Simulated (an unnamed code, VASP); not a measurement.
Two plane-wave programs on InSb

The input INCAR:

```
SYSTEM = InSb
ALGO = Normal
EDIFF = 1E-7
EDIFFG = -0.002
ENCUT = 500
GGA_COMPAT = .FALSE.
IBRION = 2
ISIF = 3
ISMEAR = 0
LASPH = .TRUE.
LCHARG = .FALSE.
LREAL = .FALSE.
LWAVE = .FALSE.
NELM = 120
NELMIN = 4
NSW = 100
PREC = Accurate
SIGMA = 0.1
```

Contents of KPOINTS:

```
k-points
0
G
  12 12 12
  0 0 0
```

POSCAR

```
InSb
1.0
    0.0000000000      3.0735130000      3.0735130000
    3.0735130000      0.0000000000      3.0735130000
    3.0735130000      3.0735130000      0.0000000000
In Sb
1 1
Direct
    0.0000000000      0.0000000000      0.0000000000
    0.5000000000      0.5000000000      0.5000000000
```

Input for the unnamed code:

```yaml
crystal:
  lattice:
    - [0.0, 3.073513, 3.073513]
    - [3.073513, 0.0, 3.073513]
    - [3.073513, 3.073513, 0.0]
  atoms:
    - { symbol: In, position: [0.0, 0.0, 0.0] }
    - { symbol: Sb, position: [0.5, 0.5, 0.5] }
basis:
  ecutwfc: 420
kpoints:
  mp_grid: { grid: [12, 12, 12] }
hamiltonian:
  xc: lda
scf:
  occupations: { method: gaussian, width: 0.1 }
output:
  forces: true
  stress: true
  eigenvalues: true
relax:
  adjacent_minimum: "off"
  f_tol: 0.002
  max_steps: 80
  cell: { stress_tol: 0.02 }
```

Alike in both runs: task relaxation of cell and atoms; functional LDA; k mesh 12 × 12 × 12; occupations gaussian, width 0.1 eV; no spin polarisation.

|  | VASP | unnamed code |
| --- | --- | --- |
| version | VASP 6.6.1 | unnamed code |
| potentials or method | VASP PAW LDA potentials, release 64 (In_d, Sb) | scalar-relativistic, plane waves, PAW |
| plane-wave cutoff (eV) | 500 | 420 |
| valence electrons in the cell | 18 | 28 |

|  | VASP | unnamed code | unnamed code less VASP |
| --- | --- | --- | --- |
| gap on the k mesh at the Fermi level, each at its own relaxed structure (eV) | none | none | - |
| relaxed volume (Å³/atom) | 26.78 | 26.72 | -0.057 |
| relaxed length of the cell vector where the two differ most in proportion (Å) | 4.231 | 4.228 | -0.0030 |

LDA's correlation is that of Perdew and Zunger in VASP and of Perdew and Wang (1992) in the unnamed code. A gap of «none» marks a metal or a gap that the smearing closes. VASP's potentials hold 18 valence electrons a cell and the unnamed code's 28, so a difference there can come from the potentials and not from the codes.

Spin-orbit coupling is off throughout.

Time and hardware:

- unnamed code: 11 s of wall time on 2 threads of an Intel Xeon Platinum 8488C (Sapphire Rapids), started by `dft run input.yaml --threads 2 --pin off --max-ram 5120MiB --backend cpu --events-out ev --progress --plain --runs-dir out`.

Each run was timed once on a shared host, so it is rough. The unnamed code's time covers its whole relaxation, of 6 steps. The unnamed code was a development build.
